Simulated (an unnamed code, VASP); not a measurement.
**Two plane-wave programs on SnPb2O3**

```
Sn Pb O
1.0
     3.98654    0.00000    0.00000
     0.00000    3.98654    0.00000
     0.00000    0.00000   15.97901
Sn Pb O
2 4 6
Direct
  0.50000 0.00000 0.91532
  0.00000 0.50000 0.08468
  0.50000 0.00000 0.23065
  0.50000 0.00000 0.57596
  0.00000 0.50000 0.42404
  0.00000 0.50000 0.76935
  0.50000 0.50000 0.84552
  0.50000 0.50000 0.15448
  0.50000 0.50000 0.50000
  0.00000 0.00000 0.84552
  0.00000 0.00000 0.15448
  0.00000 0.00000 0.50000
```

Alike in both runs: functional PBE; k mesh 4 × 4 × 1; occupations gaussian, width 0.1 eV; no spin polarisation.

The unnamed code relaxed the structure, and its values are those at the end. VASP's run is a single point on that final structure, the one shown.

|  | VASP | unnamed code |
| --- | --- | --- |
| version | VASP 6.6.1 | unnamed code |
| potentials or method | VASP PAW PBE potentials, release 64 (Sn_d, Pb_d, O) | scalar-relativistic, plane waves, PAW |
| plane-wave cutoff (eV) | 520 | 420 |
| valence electrons in the cell | 120 | 120 |

|  | VASP | unnamed code | unnamed code less VASP |
| --- | --- | --- | --- |
| gap on the k mesh at the Fermi level (eV) | 1.19 | 1.18 | -0.005 |
| least direct gap on the mesh (eV) | 1.53 | 1.55 | +0.023 |
| pressure (GPa) | 0.3 | 0.2 | -0.08 |
| rms of the force components (eV/Å) | 0.022 | 0.012 | -0.0109 |

Spin-orbit coupling is off throughout.

How long it took:

|  | unnamed code | VASP |
| --- | --- | --- |
| wall time | 15 s | not given |
| run on | 1 thread | 1 core |
| processor | AMD EPYC 9R45 (Zen 5) | virtual AMD Turin |
| launch command | `dft run input.yaml --threads 1 --pin off --max-ram 2560MiB --backend cpu --events-out ev --progress --plain --runs-dir out` | `mpirun -np 1 vasp_std > vasp.out` |

Each time is that of a single run on a shared host, so it is rough. The unnamed code's time covers its whole relaxation, of 6 steps. The unnamed code was a development build. These times show the scale of the cost.
